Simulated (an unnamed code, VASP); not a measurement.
**Mg2NCl in VASP and in the unnamed code**

```
Mg N Cl
1.0
     1.56275    0.90225    6.77882
    -1.56275    0.90225    6.77882
     0.00000   -1.80450    6.77882
Mg N Cl
2 1 1
Direct
  0.22282 0.22282 0.22282
  0.77719 0.77719 0.77719
  0.50000 0.50000 0.50000
  0.00000 0.00000 0.00000
```

Alike in both runs: task single point; functional PBE; k mesh 12 × 12 × 12; occupations gaussian, width 0.05 eV; no spin polarisation.

|  | VASP | unnamed code |
| --- | --- | --- |
| version | VASP 6.6.1 | unnamed code |
| potentials or method | VASP PAW PBE potentials, release 64 (Mg_sv, N, Cl) | scalar-relativistic, plane waves, PAW |
| plane-wave cutoff (eV) | 840 | 420 |
| valence electrons in the cell | 32 | 32 |

```tsv
	VASP	unnamed code	unnamed code less VASP
gap on the k mesh at the Fermi level (eV)	0.44	0.43	-0.005
least direct gap on the mesh (eV)	0.44	0.43	-0.005
pressure (GPa)	2.7	2.9	+0.12
traceless stress, the component that is largest in VASP (GPa)	-22.52	-22.54	-0.028
rms of the force components (eV/Å)	0.320	0.330	+0.0108
```

Atom by atom the forces differ by 0.011 eV/Å (rms over components).
